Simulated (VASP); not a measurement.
# Sn3As2 (I4/mmm) in VASP: single point with PBE

Aim: the single point of Sn3As2 with PBE.

Program: VASP 6.6.1. These are calculated values, not measurements. Logs are shortened: lines on timing, memory, paths and dates and some standing lists are left out, and cuts for length are marked.

**1. The cell of the first run**

It takes space group I4/mmm (No. 139, tetragonal). The conventional cell has a = 5.733 Å, b = 5.733 Å, c = 8.224 Å, α = 90.00°, β = 90.00°, γ = 90.00°. Sn (site symmetry -4m2) has 8 As at 2.98 to 4.36 Å and 10 Sn at 3.53 to 4.11 Å within 4.4 Å. Sn (site symmetry 4/mmm) has 2 As at 2.88 Å and 8 Sn at 3.53 Å within 3.8 Å. As (site symmetry 4mm) has 1 As at 2.46 Å and 5 Sn at 2.88 to 2.98 Å within 3.2 Å.

The cell was generated, and may not be a known phase.

**2. Single point, PBE**

Contents of INCAR:

```
  ALGO = Normal
  EDIFF = 1E-6
  ENCUT = 500
  GGA = PE
  GGA_COMPAT = F
  ISIF = 2
  ISMEAR = 0
  LASPH = T
  LCHARG = F
  LREAL = F
  LWAVE = F
  NBANDS = 34
  NELM = 120
  PREC = Accurate
  SIGMA = 0.2
```

Contents of KPOINTS:

```
k-points
0
Gamma
  4 4 4
```

Contents of POSCAR:

```
Sn3As2
1.0
   -2.8666076563      2.8666076563      4.1121962833
    2.8666076563     -2.8666076563      4.1121962833
    2.8666076563      2.8666076563     -4.1121962833
Sn As
3 2
Direct
    0.7500000000      0.2500000000      0.5000000000
    0.2500000000      0.7500000000      0.5000000000
    0.5000000000      0.5000000000      0.0000000000
    0.1493158781      0.1493158781      0.0000000000
    0.8506841219      0.8506841219      0.0000000000
```

Potentials or basis: VASP PAW PBE potentials, release 64 (Sn_d, As).

On the command line:

```sh
$ cat potpaw_PBE.64/Sn_d/POTCAR potpaw_PBE.64/As/POTCAR > POTCAR
$ mpirun -np 1 vasp_std > vasp.out
```

OUTCAR:

```text
EDIFF = 1E-6
   ENCUT = 500
   GGA = PE
   ISIF = 2
   ISMEAR = 0
   LASPH = T
   LREAL = F
   NELM = 120
   PREC = Accurate

 ion  position               nearest neighbor table
   1  0.750  0.250  0.500-   5 2.98   4 2.98   5 2.98   4 2.98   3 3.53   3 3.53   3 3.53   3 3.53

   2  0.250  0.750  0.500-   5 2.98   4 2.98   5 2.98   4 2.98   3 3.53   3 3.53   3 3.53   3 3.53

   3  0.500  0.500  0.000-   4 2.88   5 2.88   1 3.53   2 3.53   1 3.53   2 3.53   2 3.53   1 3.53
                             2 3.53   1 3.53
   4  0.149  0.149  0.000-   5 2.46   3 2.88   1 2.98   2 2.98   1 2.98   2 2.98
   5  0.851  0.851  0.000-   4 2.46   3 2.88   1 2.98   2 2.98   1 2.98   2 2.98

  LATTYP: Found a body centered tetragonal cell.
 ALAT       =     5.7332153126
 C/A-ratio  =     1.4345166051

  Lattice vectors:

 A1 = (  -2.8666076563,   2.8666076563,   4.1121962833)
 A2 = (   2.8666076563,  -2.8666076563,   4.1121962833)
 A3 = (   2.8666076563,   2.8666076563,  -4.1121962833)

Analysis of symmetry for initial positions (statically):
=====================================================================
 Subroutine PRICEL returns:
 Original cell was already a primitive cell.

 Routine SETGRP: Setting up the symmetry group for a
 body centered tetragonal supercell.

 Subroutine GETGRP returns: Found 16 space group operations
 (whereof 16 operations were pure point group operations)
 out of a pool of 16 trial point group operations.

The static configuration has the point symmetry D_4h.

Analysis of symmetry for dynamics (positions and initial velocities):
=====================================================================
 Subroutine PRICEL returns:
 Original cell was already a primitive cell.

 Routine SETGRP: Setting up the symmetry group for a
 body centered tetragonal supercell.

 Subroutine GETGRP returns: Found 16 space group operations
 (whereof 16 operations were pure point group operations)
 out of a pool of 16 trial point group operations.

The dynamic configuration has the point symmetry D_4h.

 Subroutine INISYM returns: Found 16 space group operations
 (whereof 16 operations are pure point group operations),
 and found     1 'primitive' translations

----------------------------------------------------------------------------------------

                                     Primitive cell

  volume of cell :     135.1669

  direct lattice vectors                    reciprocal lattice vectors
    -2.866607656  2.866607656  4.112196283     0.000000000  0.174422195  0.121589527
     2.866607656 -2.866607656  4.112196283     0.174422195  0.000000000  0.121589527
     2.866607656  2.866607656 -4.112196283     0.174422195  0.174422195  0.000000000

  length of vectors
     5.774516186  5.774516186  5.774516186     0.212619649  0.212619649  0.246670234

  position of ions in fractional coordinates (direct lattice)
     0.750000000  0.250000000  0.500000000
     0.250000000  0.750000000  0.500000000
     0.500000000  0.500000000  0.000000000
     0.149315878  0.149315878  0.000000000
     0.850684122  0.850684122  0.000000000

  ion indices of the primitive-cell ions
   primitive index   ion index
                 1           1
                 2           2
                 3           3
                 4           4
                 5           5

----------------------------------------------------------------------------------------

 KPOINTS: k-points

Automatic generation of k-mesh.
 Grid dimensions read from file:
 generate k-points for:    4    4    4

 Generating k-lattice:

  Cartesian coordinates                     Fractional coordinates (reciprocal lattice)
     0.000000000  0.043605549  0.030397382     0.250000000 -0.000000000  0.000000000
     0.043605549  0.000000000  0.030397382    -0.000000000  0.250000000  0.000000000
     0.043605549  0.043605549  0.000000000     0.000000000  0.000000000  0.250000000

  Length of vectors
     0.053154912  0.053154912  0.061667558

  Shift w.r.t. Gamma in fractional coordinates (k-lattice)
     0.000000000  0.000000000  0.000000000

 Subroutine IBZKPT returns following result:
 ===========================================

 Found     13 irreducible k-points:

 Following reciprocal coordinates:
            Coordinates               Weight
  0.000000  0.000000  0.000000      1.000000
  0.250000  0.000000  0.000000      8.000000
  0.500000  0.000000  0.000000      4.000000
  0.250000  0.250000  0.000000      8.000000
  0.500000  0.250000 -0.000000     16.000000
 -0.250000  0.250000  0.000000      4.000000
  0.500000  0.500000  0.000000      2.000000
  0.250000  0.250000  0.250000      2.000000
 -0.250000  0.250000  0.250000      4.000000
  0.500000  0.500000  0.250000      4.000000
 -0.250000  0.500000  0.250000      8.000000
 -0.250000 -0.250000  0.250000      2.000000
  0.500000  0.500000  0.500000      1.000000
   k-points           NKPTS =     13   k-points in BZ     NKDIM =     13   number of bands    NBANDS=     34
   number of dos      NEDOS =    301   number of ions     NIONS =      5
   total plane-waves  NPLWV =  74088
   dimension x,y,z NGX =    42 NGY =   42 NGZ =   42
   dimension x,y,z NGXF=    84 NGYF=   84 NGZF=   84
   ions per type =               3   2
   NGX,Y,Z   is equivalent  to a cutoff of  12.09, 12.09, 12.09 a.u.
   NGXF,Y,Z  is equivalent  to a cutoff of  24.18, 24.18, 24.18 a.u.
 SYSTEM =  unknown system
   PREC   = accura    normal or accurate (medium, high low for compatibility)
   ISTART =      0    job   : 0-new  1-cont  2-samecut
   ICHARG =      2    charge: 1-file 2-atom 10-const
   ISPIN  =      1    spin polarized calculation?
   LNONCOLLINEAR =      F non collinear calculations
   LSORBIT =      F    spin-orbit coupling
   LASPH  =      T    aspherical Exc in radial PAW
   ENCUT  =  500.0 eV  36.75 Ry    6.06 a.u.  10.53 10.53 10.53*2*pi/ulx,y,z
   NELM   =    120;   NELMIN=  2; NELMDL= -5     # of ELM steps
   EDIFF  = 0.1E-05   stopping-criterion for ELM
   LREAL  =      F    real-space projection
   EDIFFG = 0.1E-04   stopping-criterion for IOM
   NSW    =      0    number of steps for IOM
   IBRION =     -1    ionic relax: 0-MD 1-quasi-New 2-CG
   NFREE  =      0    steps in history (QN), initial steepest desc. (CG)
   ISIF   =      2    stress and relaxation
   ISYM   =      2    0-nonsym 1-usesym 2-fastsym
   POTIM  = 0.5000    time-step for ionic-motion
   TEBEG  =    0.0;   TEEND  =   0.0 temperature during run
   PSTRESS=    0.0 pullay stress
   NELECT =      52.0000    total number of electrons
   NUPDOWN=      -1.0000    fix difference up-down
   EMIN   =  10.00;   EMAX   =-10.00  energy-range for DOS
   EFERMI =   0.00;   METHOD = LEGACY
   ISMEAR =     0;   SIGMA  =   0.20  broadening in eV -4-tet -1-fermi 0-gaus
   EFERMI_NEDOS =   21; number of points for ismear=-14 and -15
   IALGO  =     38    algorithm
   IMIX   =      4    mixing-type and parameters
     AMIX     =   0.40;   BMIX     =  1.00
     AMIX_MAG =   1.60;   BMIX_MAG =  1.00
  volume/ion in A,a.u.               =      27.03       182.43
  Fermi-wavevector in a.u.,A,eV,Ry     =   1.190655  2.250011 19.288417  1.417659
  Thomas-Fermi vector in A             =   2.326734
   LORBIT       =      0    0 simple, 1 ext, 2 COOP (PROOUT), +10 PAW based schemes
   GGA     = PE    functional components
   LHFCALC =     F    Hartree Fock is set to
   AEXX    =    0.0000 exact exchange contribution
   IVDW    =     0    specifies the selected vdW correction
   LEPSILON=     F    determine dielectric tensor
   LRPA    =     F    only Hartree local field effects (RPA)
 non-spin polarized calculation
 Gauss-broadening in eV      SIGMA  =   0.20
  energy-cutoff  :      500.00
  volume of cell :      135.17
 maximum number of plane-waves:      3463
   NGX = 21   NGY = 21   NGZ = 21

 number of electron      52.0000006 magnetization

 Free energy of the ion-electron system (eV)
  ---------------------------------------------------
  ext. energy  EPLUGINS =         0.00000000
  ---------------------------------------------------
  free energy    TOTEN  =       -20.12975535 eV

  energy without entropy =      -20.08639753  energy(sigma->0) =      -20.10807644

 E-fermi :   6.0521     XC(G=0):  -9.8212

 val. band max:        6.0063066687   @ k =   0.2500   0.2500   0.2500
 cond. band min:       6.1209429653   @ k =   0.5000   0.5000   0.5000
 fundamental gap:      0.1146362966
 Fermi energy:         6.0520773726

 k-point     1 :       0.0000    0.0000    0.0000
  band No.  band energies     occupation
      1     -15.4780      2.00000
      2     -15.4490      2.00000
      3     -15.4490      2.00000
      4     -15.4260      2.00000
      5     -15.4181      2.00000
      6     -15.3326      2.00000
[... 26 lines left out ...]
     33      11.8138      0.00000
     34      12.2024      0.00000

 k-point     2 :       0.2500    0.0000    0.0000
  band No.  band energies     occupation
      1     -15.4765      2.00000
      2     -15.4507      2.00000
      3     -15.4502      2.00000
      4     -15.4265      2.00000
      5     -15.4160      2.00000
      6     -15.3233      2.00000
[... 26 lines left out ...]
     33      10.6530      0.00000
     34      11.6687      0.00000

 k-point     3 :       0.5000    0.0000    0.0000
  band No.  band energies     occupation
      1     -15.4752      2.00000
      2     -15.4524      2.00000
      3     -15.4506      2.00000
      4     -15.4261      2.00000
      5     -15.4139      2.00000
      6     -15.3172      2.00000
[... 26 lines left out ...]
     33       9.7112      0.00000
     34      10.8093      0.00000

 k-point     4 :       0.2500    0.2500    0.0000
  band No.  band energies     occupation
      1     -15.4752      2.00000
      2     -15.4518      2.00000
      3     -15.4513      2.00000
      4     -15.4263      2.00000
      5     -15.4141      2.00000
      6     -15.3185      2.00000
[... 26 lines left out ...]
     33      10.4710      0.00000
     34      10.8138      0.00000

 k-point     5 :       0.5000    0.2500   -0.0000
  band No.  band energies     occupation
      1     -15.4736      2.00000
      2     -15.4545      2.00000
      3     -15.4479      2.00000
      4     -15.4284      2.00000
      5     -15.4139      2.00000
      6     -15.3136      2.00000
[... 26 lines left out ...]
     33      10.3801      0.00000
     34      10.6787      0.00000

 k-point     6 :      -0.2500    0.2500    0.0000
  band No.  band energies     occupation
      1     -15.4750      2.00000
      2     -15.4540      2.00000
      3     -15.4465      2.00000
      4     -15.4287      2.00000
      5     -15.4158      2.00000
      6     -15.3149      2.00000
[... 26 lines left out ...]
     33      11.5284      0.00000
     34      11.6617      0.00000

 k-point     7 :       0.5000    0.5000    0.0000
  band No.  band energies     occupation
      1     -15.4720      2.00000
      2     -15.4573      2.00000
      3     -15.4442      2.00000
      4     -15.4304      2.00000
      5     -15.4138      2.00000
      6     -15.3153      2.00000
[... 26 lines left out ...]
     33       8.8060      0.00000
     34      10.6647      0.00000

 k-point     8 :       0.2500    0.2500    0.2500
  band No.  band energies     occupation
      1     -15.4719      2.00000
      2     -15.4511      2.00000
      3     -15.4511      2.00000
      4     -15.4302      2.00000
      5     -15.4138      2.00000
      6     -15.3088      2.00000
[... 26 lines left out ...]
     33       9.6775      0.00000
     34      10.5288      0.00000

 k-point     9 :      -0.2500    0.2500    0.2500
  band No.  band energies     occupation
      1     -15.4752      2.00000
      2     -15.4522      2.00000
      3     -15.4504      2.00000
      4     -15.4270      2.00000
      5     -15.4140      2.00000
      6     -15.3135      2.00000
[... 26 lines left out ...]
     33      10.9177      0.00000
     34      11.4042      0.00000

 k-point    10 :       0.5000    0.5000    0.2500
  band No.  band energies     occupation
      1     -15.4755      2.00000
      2     -15.4553      2.00000
      3     -15.4494      2.00000
      4     -15.4248      2.00000
      5     -15.4125      2.00000
      6     -15.3216      2.00000
[... 26 lines left out ...]
     33      10.5698      0.00000
     34      10.6214      0.00000

 k-point    11 :      -0.2500    0.5000    0.2500
  band No.  band energies     occupation
      1     -15.4771      2.00000
      2     -15.4533      2.00000
      3     -15.4522      2.00000
      4     -15.4226      2.00000
      5     -15.4128      2.00000
      6     -15.3241      2.00000
[... 26 lines left out ...]
     33      10.7812      0.00000
     34      11.3498      0.00000

 k-point    12 :      -0.2500   -0.2500    0.2500
  band No.  band energies     occupation
      1     -15.4783      2.00000
      2     -15.4518      2.00000
      3     -15.4518      2.00000
      4     -15.4223      2.00000
      5     -15.4149      2.00000
      6     -15.3305      2.00000
[... 26 lines left out ...]
     33       9.8352      0.00000
     34      10.4951      0.00000

 k-point    13 :       0.5000    0.5000    0.5000
  band No.  band energies     occupation
      1     -15.4793      2.00000
      2     -15.4542      2.00000
      3     -15.4542      2.00000
      4     -15.4185      2.00000
      5     -15.4114      2.00000
      6     -15.3275      2.00000
[... 26 lines left out ...]
     33      10.8190      0.00000
     34      10.8938      0.00000

------------------------ aborting loop because EDIFF is reached ----------------------------------------

  FORCE on cell =-STRESS in cart. coord.  units (eV):
  Direction    XX          YY          ZZ          XY          YZ          ZX
  --------------------------------------------------------------------------------------
  -------------------------------------------------------------------------------------
  Total       -0.5413661     -0.5413661      0.3164618      0.0000000      0.0000000      0.0000000
  in kB       -6.4169889     -6.4169889      3.7511249      0.0000000      0.0000000      0.0000000
  external PRESSURE =      -3.0276176 kB  Pullay stress =       0.0000000 kB

 VOLUME and BASIS-vectors are now :
 -----------------------------------------------------------------------------
  energy-cutoff  :      500.00
  volume of cell :      135.17
      direct lattice vectors                 reciprocal lattice vectors
    -2.866607656  2.866607656  4.112196283     0.000000000  0.174422195  0.121589527
     2.866607656 -2.866607656  4.112196283     0.174422195  0.000000000  0.121589527
     2.866607656  2.866607656 -4.112196283     0.174422195  0.174422195  0.000000000

 POSITION                                       TOTAL-FORCE (eV/Angst)
 -----------------------------------------------------------------------------------
     -0.00000      2.86661      2.05610        -0.000000     -0.000000      0.000000
      2.86661     -0.00000      2.05610        -0.000000     -0.000000      0.000000
      0.00000      0.00000      4.11220        -0.000000     -0.000000      0.000000
      0.00000      0.00000      1.22803         0.000000      0.000000      0.093083
      0.00000      0.00000      6.99636         0.000000      0.000000     -0.093083
 -----------------------------------------------------------------------------------
    total drift:                               -0.000000      0.000000      0.000000

  FREE ENERGIE OF THE ION-ELECTRON SYSTEM (eV)
  ---------------------------------------------------
  free  energy   TOTEN  =       -20.1297553474 eV

  energy  without entropy=      -20.0863975287  energy(sigma->0) =      -20.10807644
```

Wall time 55 s (1 thread of Intel Xeon 8481C, shared host); peak memory 0.27 GiB.

What came out:

- Free energy: -20.1298 eV
- Pressure: -0.3 GPa
- Largest force: 0.093 eV/Å
- Band gap on the k mesh: zero (bands 26 and 27 overlap by 2.41 eV)

Forces in eV/Å, atoms in the order of the input:
```
Sn   0.000  0.000  0.000
Sn   0.000  0.000  0.000
Sn   0.000  0.000  0.000
As   0.000  0.000  0.093
As   0.000  0.000 -0.093
```

Stress tensor (GPa, compression positive):
```
-0.64  0.00  0.00
 0.00 -0.64  0.00
 0.00  0.00  0.38
```

Caveat: spin-orbit coupling is left out, which moves the levels of the heavy elements.

The gap in the log of VASP goes by the Fermi energy; the results here count the filled bands.